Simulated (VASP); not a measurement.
# Se (Im-3m) in VASP: further runs

Se is run at these levels: PBEsol; tasks: relaxation of cell and atoms, single point.

All numbers are computed with VASP 6.6.1; they aren't measurements. Logs are shortened: lines on timing, memory, paths and dates and some standing lists are left out, and cuts for length are marked.

### Step 1. The cell of the first run

It takes space group Im-3m (No. 229, cubic). Conventional cell: a = 2.699 Å, b = 2.699 Å, c = 2.699 Å, α = 90.00°, β = 90.00°, γ = 90.00°. Within 3.1 Å of Se (site symmetry m-3m) lie 14 Se at 2.34 to 2.70 Å.

This isn't the form of Se at room conditions, which is trigonal, of chains.

### Step 2. Relaxation of cell and atoms, PBEsol, target pressure 250 GPa, at which the enthalpy is minimised

Input file INCAR:

```
SYSTEM = Se
ALGO = Normal
EDIFF = 1E-7
EDIFFG = -0.004
ENCUT = 500
GGA = PS
GGA_COMPAT = .FALSE.
IBRION = 2
ISIF = 3
ISMEAR = 0
LASPH = .TRUE.
LCHARG = .FALSE.
LREAL = .FALSE.
LWAVE = .FALSE.
NELM = 120
NELMIN = 4
NSW = 70
PREC = Accurate
PSTRESS = 2500.0
SIGMA = 0.1
```

Input file KPOINTS:

```
k-points
0
G
  20 20 20
  0 0 0
```

Input file POSCAR:

```
Se
1.0
   -1.3494418680      1.3494418680      1.3494418680
    1.3494418680     -1.3494418680      1.3494418680
    1.3494418680      1.3494418680     -1.3494418680
Se
1
Direct
    0.0000000000      0.0000000000      0.0000000000
```

Potentials or basis: VASP PAW PBE potentials, release 64 (Se).

Command:

```console
$ cat potpaw_PBE.64/Se/POTCAR > POTCAR
$ mpirun -np 1 vasp_std > vasp.out
```

OUTCAR:

```text
SYSTEM = Se
   EDIFF = 1E-7
   EDIFFG = -0.004
   ENCUT = 500
   GGA = PS
   IBRION = 2
   ISIF = 3
   ISMEAR = 0
   LASPH = .TRUE.
   LREAL = .FALSE.
   NELM = 120
   NELMIN = 4
   NSW = 70
   PREC = Accurate
   PSTRESS = 2500.0

 ion  position               nearest neighbor table
   1  0.000  0.000  0.000-

  LATTYP: Found a body centered cubic cell.
 ALAT       =     2.6988837360

  Lattice vectors:

 A1 = (  -1.3494418680,   1.3494418680,   1.3494418680)
 A2 = (   1.3494418680,  -1.3494418680,   1.3494418680)
 A3 = (   1.3494418680,   1.3494418680,  -1.3494418680)

Analysis of symmetry for initial positions (statically):
=====================================================================
 Subroutine PRICEL returns:
 Original cell was already a primitive cell.

 Routine SETGRP: Setting up the symmetry group for a
 body centered cubic supercell.

 Subroutine GETGRP returns: Found 48 space group operations
 (whereof 48 operations were pure point group operations)
 out of a pool of 48 trial point group operations.

The static configuration has the point symmetry O_h .

Analysis of symmetry for dynamics (positions and initial velocities):
=====================================================================
 Subroutine PRICEL returns:
 Original cell was already a primitive cell.

 Routine SETGRP: Setting up the symmetry group for a
 body centered cubic supercell.

 Subroutine GETGRP returns: Found 48 space group operations
 (whereof 48 operations were pure point group operations)
 out of a pool of 48 trial point group operations.

The dynamic configuration has the point symmetry O_h .

 Subroutine INISYM returns: Found 48 space group operations
 (whereof 48 operations are pure point group operations),
 and found     1 'primitive' translations

----------------------------------------------------------------------------------------

                                     Primitive cell

  volume of cell :       9.8293

  direct lattice vectors                    reciprocal lattice vectors
    -1.349441868  1.349441868  1.349441868     0.000000000  0.370523556  0.370523556
     1.349441868 -1.349441868  1.349441868     0.370523556  0.000000000  0.370523556
     1.349441868  1.349441868 -1.349441868     0.370523556  0.370523556  0.000000000

  length of vectors
     2.337301877  2.337301877  2.337301877     0.523999439  0.523999439  0.523999439

  position of ions in fractional coordinates (direct lattice)
     0.000000000  0.000000000  0.000000000

  ion indices of the primitive-cell ions
   primitive index   ion index
                 1           1

----------------------------------------------------------------------------------------

 KPOINTS: k-points

Automatic generation of k-mesh.
 Grid dimensions read from file:
 generate k-points for:   20   20   20

 Generating k-lattice:

  Cartesian coordinates                     Fractional coordinates (reciprocal lattice)
     0.000000000  0.018526178  0.018526178     0.050000000  0.000000000  0.000000000
     0.018526178  0.000000000  0.018526178     0.000000000  0.050000000  0.000000000
     0.018526178  0.018526178  0.000000000     0.000000000  0.000000000  0.050000000

  Length of vectors
     0.026199972  0.026199972  0.026199972

  Shift w.r.t. Gamma in fractional coordinates (k-lattice)
     0.000000000  0.000000000  0.000000000

 Subroutine IBZKPT returns following result:
 ===========================================

 Found    256 irreducible k-points:

 Following reciprocal coordinates:
            Coordinates               Weight
  0.000000  0.000000  0.000000      1.000000
  0.050000  0.000000  0.000000     12.000000
  0.100000  0.000000  0.000000     12.000000
  0.150000  0.000000  0.000000     12.000000
  0.200000  0.000000  0.000000     12.000000
  0.250000  0.000000  0.000000     12.000000
[... 16 lines left out ...]
  0.200000  0.100000 -0.000000     48.000000
  0.250000  0.100000  0.000000     48.000000
 [... further k-points ...]
   k-points           NKPTS =    256   k-points in BZ     NKDIM =    256   number of bands    NBANDS=      7
   number of dos      NEDOS =    301   number of ions     NIONS =      1
   total plane-waves  NPLWV =   5832
   dimension x,y,z NGX =    18 NGY =   18 NGZ =   18
   dimension x,y,z NGXF=    36 NGYF=   36 NGZF=   36
   ions per type =               1
   NGX,Y,Z   is equivalent  to a cutoff of  12.80, 12.80, 12.80 a.u.
   NGXF,Y,Z  is equivalent  to a cutoff of  25.61, 25.61, 25.61 a.u.
 SYSTEM =  Se
   PREC   = accura    normal or accurate (medium, high low for compatibility)
   ISTART =      0    job   : 0-new  1-cont  2-samecut
   ICHARG =      2    charge: 1-file 2-atom 10-const
   ISPIN  =      1    spin polarized calculation?
   LNONCOLLINEAR =      F non collinear calculations
   LSORBIT =      F    spin-orbit coupling
   LASPH  =      T    aspherical Exc in radial PAW
   ENCUT  =  500.0 eV  36.75 Ry    6.06 a.u.   4.26  4.26  4.26*2*pi/ulx,y,z
   NELM   =    120;   NELMIN=  4; NELMDL= -5     # of ELM steps
   EDIFF  = 0.1E-06   stopping-criterion for ELM
   LREAL  =      F    real-space projection
   EDIFFG = -.4E-02   stopping-criterion for IOM
   NSW    =     70    number of steps for IOM
   IBRION =      2    ionic relax: 0-MD 1-quasi-New 2-CG
   NFREE  =      1    steps in history (QN), initial steepest desc. (CG)
   ISIF   =      3    stress and relaxation
   ISYM   =      2    0-nonsym 1-usesym 2-fastsym
   POTIM  = 0.5000    time-step for ionic-motion
   TEBEG  =    0.0;   TEEND  =   0.0 temperature during run
   PSTRESS= 2500.0 pullay stress
   NELECT =       6.0000    total number of electrons
   NUPDOWN=      -1.0000    fix difference up-down
   EMIN   =  10.00;   EMAX   =-10.00  energy-range for DOS
   EFERMI =   0.00;   METHOD = LEGACY
   ISMEAR =     0;   SIGMA  =   0.10  broadening in eV -4-tet -1-fermi 0-gaus
   EFERMI_NEDOS =   21; number of points for ismear=-14 and -15
   IALGO  =     38    algorithm
   IMIX   =      4    mixing-type and parameters
     AMIX     =   0.40;   BMIX     =  1.00
     AMIX_MAG =   1.60;   BMIX_MAG =  1.00
  volume/ion in A,a.u.               =       9.83        66.33
  Fermi-wavevector in a.u.,A,eV,Ry     =   1.388730  2.624319 26.239792  1.928570
  Thomas-Fermi vector in A             =   2.512828
   LORBIT       =      0    0 simple, 1 ext, 2 COOP (PROOUT), +10 PAW based schemes
   GGA     = PS    functional components
   LHFCALC =     F    Hartree Fock is set to
   AEXX    =    0.0000 exact exchange contribution
   IVDW    =     0    specifies the selected vdW correction
   LEPSILON=     F    determine dielectric tensor
   LRPA    =     F    only Hartree local field effects (RPA)
 conjugate gradient relaxation of ions
 non-spin polarized calculation
 Gauss-broadening in eV      SIGMA  =   0.10
  energy-cutoff  :      500.00
  volume of cell :        9.83
 maximum number of plane-waves:       258
 NGX is ok and might be reduce to    18

--------------------------------------- Ionic step        1  -------------------------------------------

 number of electron       5.9999999 magnetization

 Free energy of the ion-electron system (eV)
  ---------------------------------------------------
  ext. energy  EPLUGINS =         0.00000000
  ---------------------------------------------------
  free energy    TOTEN  =         0.74534399 eV

  energy without entropy =        0.74708803  energy(sigma->0) =        0.74621601

------------------------ aborting loop because EDIFF is reached ----------------------------------------

  FORCE on cell =-STRESS in cart. coord.  units (eV):
  Direction    XX          YY          ZZ          XY          YZ          ZX
  --------------------------------------------------------------------------------------
  -------------------------------------------------------------------------------------
  Total       15.6617615     15.6617615     15.6617615      0.0000000      0.0000000     -0.0000000
  in kB     2552.8697450   2552.8697450   2552.8697450      0.0000000      0.0000000     -0.0000000
  external PRESSURE =      52.8697450 kB  Pullay stress =    2500.0000000 kB

 VOLUME and BASIS-vectors are now :
 -----------------------------------------------------------------------------
  energy-cutoff  :      500.00
  volume of cell :        9.83
      direct lattice vectors                 reciprocal lattice vectors
    -1.349441868  1.349441868  1.349441868     0.000000000  0.370523556  0.370523556
     1.349441868 -1.349441868  1.349441868     0.370523556  0.000000000  0.370523556
     1.349441868  1.349441868 -1.349441868     0.370523556  0.370523556  0.000000000
[... 44 lines left out ...]
  FREE ENERGIE OF THE ION-ELECTRON SYSTEM (eV)
  ---------------------------------------------------
  free  energy   TOTEN  =         0.0589737718 eV

  energy  without entropy=        0.0610214726  energy(sigma->0) =        0.05999762

  enthalpy is  TOTEN    =        16.1276914428 eV   P V=       16.0687176710

--------------------------------------- Ionic step        3  -------------------------------------------

 number of electron       5.9999999 magnetization

 Free energy of the ion-electron system (eV)
  ---------------------------------------------------
  ext. energy  EPLUGINS =         0.00000000
  ---------------------------------------------------
  free energy    TOTEN  =         0.65284653 eV

  energy without entropy =        0.65451648  energy(sigma->0) =        0.65368150

 E-fermi :  17.6574     XC(G=0): -14.2029

 val. band max:       17.6461379000   @ k =  -0.3500   0.3500   0.1000
 cond. band min:      17.6794469550   @ k =   0.3000   0.1500   0.0500
 fundamental gap:      0.0333090549
 Fermi energy:        17.6574114265

 k-point     1 :       0.0000    0.0000    0.0000
  band No.  band energies     occupation
      1      -8.4431      2.00000
      2      26.6035      0.00000
      3      26.6035      0.00000
      4      26.6035      0.00000
      5      32.1574      0.00000
      6      32.1574      0.00000
      7      32.1574      0.00000

 k-point     2 :       0.0500    0.0000    0.0000
  band No.  band energies     occupation
      1      -8.3396      2.00000
      2      25.6355      0.00000
      3      26.0212      0.00000
      4      26.4630      0.00000
      5      31.4991      0.00000
      6      31.9613      0.00000
      7      32.9029      0.00000
[... 201 lines left out ...]
 k-point    23 :       0.2000    0.1000   -0.0000
  band No.  band energies     occupation
      1      -5.5456      2.00000
      2      14.7461      2.00000
      3      18.6641      0.00000
      4      22.3543      0.00000
      5      28.4400      0.00000
      6      30.3771      0.00000
      7      33.7769      0.00000

 k-point    24 :       0.2500    0.1000    0.0000
  band No.  band energies     occupation
      1      -4.4091      2.00000
      2      11.9715      2.00000
      3      17.6973      0.57236
      4      21.5884      0.00000
      5      27.7617      0.00000
      6      30.2081      0.00000
      7      34.2371      0.00000

 [... further k-points ...]
[... 5 lines left out ...]
  --------------------------------------------------------------------------------------
  -------------------------------------------------------------------------------------
  Total       15.4259509     15.4259509     15.4259509     -0.0000000     -0.0000000      0.0000000
  in kB     2499.5133606   2499.5133606   2499.5133606     -0.0000000     -0.0000000      0.0000000
  external PRESSURE =      -0.4866394 kB  Pullay stress =    2500.0000000 kB

 VOLUME and BASIS-vectors are now :
 -----------------------------------------------------------------------------
  energy-cutoff  :      500.00
  volume of cell :        9.89
      direct lattice vectors                 reciprocal lattice vectors
    -1.352121416  1.352121416  1.352121416     0.000000000  0.369789276  0.369789276
     1.352121416 -1.352121416  1.352121416     0.369789276  0.000000000  0.369789276
     1.352121416  1.352121416 -1.352121416     0.369789276  0.369789276  0.000000000

 POSITION                                       TOTAL-FORCE (eV/Angst)
 -----------------------------------------------------------------------------------
      0.00000      0.00000      0.00000         0.000000     -0.000000      0.000000
 -----------------------------------------------------------------------------------
    total drift:                               -0.000000      0.000000      0.000000

  FREE ENERGIE OF THE ION-ELECTRON SYSTEM (eV)
  ---------------------------------------------------
  free  energy   TOTEN  =         0.6528465308 eV

  energy  without entropy=        0.6545164777  energy(sigma->0) =        0.65368150

  enthalpy is  TOTEN    =        16.0818008031 eV   P V=       15.4289542723

 reached required accuracy - stopping structural energy minimisation
```

Run time: 34 s. Hardware: 1 thread of Intel Xeon 8481C, shared host; peak memory 0.13 GiB.

What came out:

```
Free energy                                                : 0.6528 eV
Relaxed volume                                             : 9.89 Å³/atom
Relaxed cell                                               : a = 2.342 Å, b = 2.342 Å, c = 2.342 Å, α = 109.47°, β = 109.47°, γ = 109.47°
Space group after relaxing (to 0.1 Å)                      : Im-3m (No. 229)
Energy change on relaxing (the run minimises the enthalpy) : -92.5 meV/atom
Ionic steps                                                : 3
Pressure after relaxing                                    : 250.0 GPa
Band gap on the k mesh                                     : zero (bands 3 and 4 overlap by 18.55 eV)
```

Step by step:
| step | energy change (eV) | largest force (eV/Å) | pressure (GPa) | volume (Å³) |
| --- | --- | --- | --- | --- |
| 1 | 0.0000 | 0.0000 | 255.29 | 9.83 |
| 2 | -0.6864 | 0.0000 | 215.09 | 10.30 |
| 3 | -0.0925 | 0.0000 | 249.95 | 9.89 |

Final structure:
```xyz
1
Lattice="-1.3521 1.3521 1.3521 1.3521 -1.3521 1.3521 1.3521 1.3521 -1.3521" Properties=species:S:1:pos:R:3 pbc="T T T"
Se    0.0000    0.0000    0.0000
```

Caveat: the cell is relaxed towards a set pressure, so the run minimises the enthalpy, not the energy; the PAW data sets were made with another functional, which shifts forces and pressure a little.

### Step 3. Relaxation of cell and atoms, PBEsol, target pressure 75 GPa, at which the enthalpy is minimised

This run uses another cell than the first one, of 11.76 Å³/atom.

Input file INCAR:

```
SYSTEM = Se
PREC     = Accurate       ! precision mode
ENCUT    = 500            ! plane-wave cutoff, eV
EDIFF    = 1E-7           ! SCF threshold, eV
ISMEAR   = 0              ! smearing method
SIGMA    = 0.1            ! smearing width, eV
LREAL    = .False.        ! projectors in reciprocal space
LASPH    = .True.         ! aspherical terms in the spheres
NELM     = 120            ! most SCF steps
ALGO     = Normal         ! electronic algorithm
ISIF     = 3              ! what is computed and relaxed
LWAVE    = .False.        ! write WAVECAR
LCHARG   = .False.        ! write CHGCAR
GGA      = PS             ! functional
IBRION   = 2              ! ionic algorithm
NSW      = 70             ! ionic steps
EDIFFG   = -0.004         ! ionic threshold
PSTRESS  = 750.0        
GGA_COMPAT= .False.      
NELMIN   = 4
```

Input file KPOINTS:

```
regular mesh
0
Gamma
  20 20 20
  0 0 0
```

Input file POSCAR:

```
Se
1.0
   -1.4327533388      1.4327533388      1.4327533388
    1.4327533388     -1.4327533388      1.4327533388
    1.4327533388      1.4327533388     -1.4327533388
Se
1
Direct
    0.0000000000      0.0000000000      0.0000000000
```

Potentials or basis: VASP PAW PBE potentials, release 64 (Se).

Command:

```console
$ cat potpaw_PBE.64/Se/POTCAR > POTCAR
$ mpirun -np 1 vasp_std > vasp.out
```

Run time: 1.9 min. Hardware: 1 thread of Intel Xeon 8481C, shared host; peak memory 0.14 GiB.

Results (log left out):

| Quantity | Value |
| --- | --- |
| Free energy | -2.3858 eV |
| Relaxed volume | 13.24 Å³/atom |
| Relaxed cell | a = 2.582 Å, b = 2.582 Å, c = 2.582 Å, α = 109.47°, β = 109.47°, γ = 109.47° |
| Space group after relaxing (to 0.1 Å) | Im-3m (No. 229) |
| Energy change on relaxing (the run minimises the enthalpy) | -912.8 meV/atom |
| Ionic steps | 20 |
| Pressure after relaxing | 75.0 GPa |
| Band gap on the k mesh | zero (bands 3 and 4 overlap by 12.61 eV) |

Step by step:
| step | energy change (eV) | largest force (eV/Å) | pressure (GPa) | volume (Å³) |
| --- | --- | --- | --- | --- |
| 1 | 0.0000 | 0.0000 | 127.09 | 11.76 |
| 2 | -1.9204 | 0.0000 | -1.15 | 19.55 |
| 3 | -1.0382 | 0.0000 | 67.64 | 13.53 |
| 4 | -0.9248 | 0.0000 | 74.30 | 13.27 |
| 5 | -0.9102 | 0.0000 | 75.14 | 13.24 |
| 6 | -0.9103 | 0.0000 | 75.14 | 13.24 |
| 7 | -0.9103 | 0.0000 | 75.14 | 13.24 |
| 8 | -0.9103 | 0.0000 | 75.14 | 13.24 |
| 9 | -0.9103 | 0.0000 | 75.14 | 13.24 |
| 10 | -0.9103 | 0.0000 | 75.14 | 13.24 |
| 11 | -0.9103 | 0.0000 | 75.14 | 13.24 |
| 12 | -0.9104 | 0.0000 | 75.14 | 13.24 |
| 13 | -0.9104 | 0.0000 | 75.14 | 13.24 |
| 14 | -0.9104 | 0.0000 | 75.14 | 13.24 |
| 15 | -0.9104 | 0.0000 | 75.13 | 13.24 |
| 16 | -0.9105 | 0.0000 | 75.13 | 13.24 |
| 17 | -0.9106 | 0.0000 | 75.12 | 13.24 |
| 18 | -0.9109 | 0.0000 | 75.10 | 13.24 |
| 19 | -0.9116 | 0.0000 | 75.07 | 13.24 |
| 20 | -0.9128 | 0.0000 | 75.00 | 13.24 |

Final structure:
```
CELL_PARAMETERS angstrom
-1.49047 1.49047 1.49047
1.49047 -1.49047 1.49047
1.49047 1.49047 -1.49047
ATOMIC_POSITIONS crystal
Se 0.00000 0.00000 0.00000
```

Levels at points of the mesh, in eV from the Fermi level:
```tsv
k point	band 1	band 2	band 3	band 4	band 5	band 6	band 7
(0.00, 0.00, 0.00)	-21.20	5.82	5.82	5.82	13.46	13.46	13.46
(0.50, 0.00, 0.00)	-14.50	-11.02	0.30	3.44	7.48	7.61	20.29
(0.50, 0.50, 0.50)	-8.89	-5.34	-5.34	-5.34	1.51	1.51	27.76
```

Caveat: the cell is relaxed towards a set pressure, so the run minimises the enthalpy, not the energy; the PAW data sets were made with another functional, which shifts forces and pressure a little.

(Part 1 of 2 ends here.)

The gap in the log of VASP goes by the Fermi energy; the results here count the filled bands.